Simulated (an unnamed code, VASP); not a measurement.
**One calculation of Si, two programs**

```
Si
1.0
     3.62463    0.00000    0.00000
    -1.81232    3.13903    0.00000
     0.00000    0.00000   17.76598
Si
12
Direct
  0.00000 0.00000 0.81250
  0.00000 0.00000 0.31250
  0.33333 0.66667 0.97920
  0.66667 0.33333 0.47920
  0.33333 0.66667 0.64580
  0.66667 0.33333 0.14580
  0.00000 0.00000 0.68750
  0.00000 0.00000 0.18750
  0.33333 0.66667 0.85420
  0.66667 0.33333 0.35420
  0.33333 0.66667 0.52080
  0.66667 0.33333 0.02080
```

Alike in both runs: task relaxation of cell and atoms; functional PBE; k mesh 6 × 6 × 1; occupations gaussian, width 0.1 eV; no spin polarisation.

|  | VASP | unnamed code |
| --- | --- | --- |
| version | VASP 6.6.1 | unnamed code |
| potentials or method | VASP PAW PBE potentials, release 64 (Si), cutoff 600 eV | scalar-relativistic, plane waves, PAW |
| valence electrons in the cell | 48 | 48 |

```csv
,VASP,unnamed code,unnamed code less VASP
"gap on the k mesh at the Fermi level, each at its own relaxed structure (eV)",0.61,0.61,+0.001
relaxed volume (Å³/atom),20.43,20.43,+0.003
relaxed length of the cell vector where the two differ most in proportion (Å),18.956,18.964,+0.0079
```

Noted on VASP's run: the volume moved by over 15 %.

Cost of the runs:

|  | VASP | unnamed code |
| --- | --- | --- |
| wall time | not given | 18 s |
| run on | 1 core | 1 thread |
| processor | Intel Xeon 8259CL | Arm Neoverse V1 |
| launch command | `mpirun -np 1 vasp_std > vasp.out` | `dft run input.yaml --threads 1 --pin off --max-ram 2560MiB --backend cpu --events-out ev --progress --plain --runs-dir out` |

Each run was timed once on a host shared with other jobs, which can slow it. The unnamed code's time covers its whole relaxation, of 5 steps. The unnamed code was a development build.
